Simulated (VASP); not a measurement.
A run of VASP 6.6.1 is set up as follows.

File INCAR:

```
SYSTEM = Ni
PREC     = Accurate       ! precision mode
ENCUT    = 520            ! plane-wave cutoff, eV
EDIFF    = 1E-7           ! SCF threshold, eV
ISMEAR   = -1             ! smearing method
SIGMA    = 0.1            ! smearing width, eV
LREAL    = .False.        ! projectors in reciprocal space
LASPH    = .True.         ! aspherical terms in the spheres
NELM     = 60             ! most SCF steps
ALGO     = Normal         ! electronic algorithm
ISIF     = 2              ! what is computed and relaxed
LWAVE    = .False.        ! write WAVECAR
LCHARG   = .False.        ! write CHGCAR
GGA      = PS             ! functional
NBANDS   = 11             ! bands
```

The input KPOINTS:

```
Automatic mesh
0
Gamma
  26 26 26
  0 0 0
```

File POSCAR:

```
Ni
1.0
    0.0000000000      1.7524178990      1.7524178990
    1.7524178990      0.0000000000      1.7524178990
    1.7524178990      1.7524178990      0.0000000000
Ni
1
Direct
    0.0000000000      0.0000000000      0.0000000000
```

Potentials or basis: VASP PAW PBE potentials, release 64 (Ni).

Command:

```bash
$ cat potpaw_PBE.64/Ni/POTCAR > POTCAR
$ mpirun -np 1 vasp_std > vasp.out
```

(1) Estimate the band gap on the k mesh.

(2) Predict the pressure.

Results:

(1) zero (band 5 reaches 9.33 eV, above the bottom of band 6 at 8.35 eV).

(2) -8.1 GPa.

Caveat: the PAW data sets were made with another functional, which shifts forces and pressure a little; the run has no spin polarisation.

Time and hardware: the PBEsol single point behind this took 26 s (wall time) on one MPI rank of AMD EPYC 9R45 (Zen 5). The host was shared with other jobs.
